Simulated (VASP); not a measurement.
Crystal: Ga2GeSe2.

```xyz
5
Lattice="4.3881 0.0000 0.0000 -2.1941 3.8002 0.0000 0.0000 0.0000 7.1736" Properties=species:S:1:pos:R:3 pbc="T T T"
Ga    0.0000    0.0000    1.4196
Ga    0.0000    0.0000    5.7540
Ge    0.0000    0.0000    3.5868
Se    0.0000    2.5335    3.5868
Se    2.1941    1.2667    3.5868
```

The cell was generated, and may not be a known phase.

| Item | Value |
| --- | --- |
| Program | VASP 6.6.1 |
| Task | relaxation of cell and atoms |
| Functional | PBE |
| Potentials or basis | VASP PAW PBE potentials, release 64 (Ga_d, Ge_d, Se) |
| Cutoff | 500 eV |
| k mesh | 3 × 3 × 2 |
| Occupations | gaussian, width 0.15 eV |
| Spin | no spin polarisation |

At the start: pressure 22.9 GPa; volume 23.93 Å³/atom.

Task: Where does the relaxation end?

Result: Over 7 steps the energy falls by 580.1 meV/atom and the volume is 31.70 Å³/atom (+32.5 %); space group P6/mmm (No. 191, to 0.1 Å) before and after.

Step by step:
| step | energy change (eV) | largest force (eV/Å) | pressure (GPa) | volume (Å³) |
| --- | --- | --- | --- | --- |
| 1 | 0.0000 | 4.7714 | 22.86 | 119.63 |
| 2 | -2.3996 | 0.6497 | -3.87 | 188.93 |
| 3 | -2.8498 | 0.2466 | -0.24 | 160.88 |
| 4 | -2.8499 | 0.2036 | -0.44 | 161.79 |
| 5 | -2.8911 | 0.1942 | -0.40 | 160.69 |
| 6 | -2.8958 | 0.1826 | -0.34 | 160.19 |
| 7 | -2.9005 | 0.0747 | -0.05 | 158.52 |

Final structure:
```
Ga Ge Se
1.0
     4.91254    0.00000    0.00000
    -2.45627    4.25439    0.00000
     0.00000    0.00000    7.58456
Ga Ge Se
2 1 2
Direct
  0.00000 0.00000 0.17234
  0.00000 0.00000 0.82766
  0.00000 0.00000 0.50000
  0.33333 0.66667 0.50000
  0.66667 0.33333 0.50000
```

Caveat: the k points lie up to 0.49 Å⁻¹ apart in the final cell; the volume moved by over 15 % at a fixed basis, so the end points are rough; the relaxation stopped at a loose force limit of 0.08 eV/Å, so its end isn't a converged minimum.

The PBE cell relaxation behind this (5 atoms in its input) took 4.4 min on one MPI rank of Intel Xeon (Emerald Rapids). Launch command: `mpirun -np 1 vasp_std > vasp.out`. The host was shared with other jobs, which can slow a run.
